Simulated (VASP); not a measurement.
Sc:

```
CELL_PARAMETERS angstrom
3.30900 0.00000 0.00000
-1.65450 2.86568 0.00000
0.00000 0.00000 5.27330
ATOMIC_POSITIONS crystal
Sc 0.33333 0.66667 0.25000
Sc 0.66667 0.33333 0.75000
```

Base run:

```yaml
Program: VASP 6.6.1
Functional: revPBE
Potentials_or_basis: VASP PAW PBE potentials, release 64 (Sc_sv)
Cutoff: 500 eV
k_mesh: 9 × 9 × 5
Occupations: methfessel-paxton, width 0.05 eV
Spin: no spin polarisation
```

Its results: band gap on the k mesh zero (bands 11 and 12 overlap by 1.11 eV); pressure 0.8 GPa.

Q: The run is repeated on the same cell with these changes: functional from revPBE to r2SCAN; cutoff from 500 eV to 550 eV. What comes out?

A: Band gap on the k mesh zero (bands 11 and 12 overlap by 1.16 eV); pressure 0.1 GPa.

Caveats: the PAW data sets were made with another functional, which shifts forces and pressure a little.

Wall-clock times with 2 atoms in the input: revPBE single point, 31 s; r2SCAN single point, 1.9 min. They ran on one MPI rank of Intel Xeon 8481C. Each time covers all that its run computed. The hosts were shared with other jobs, which can slow a run.
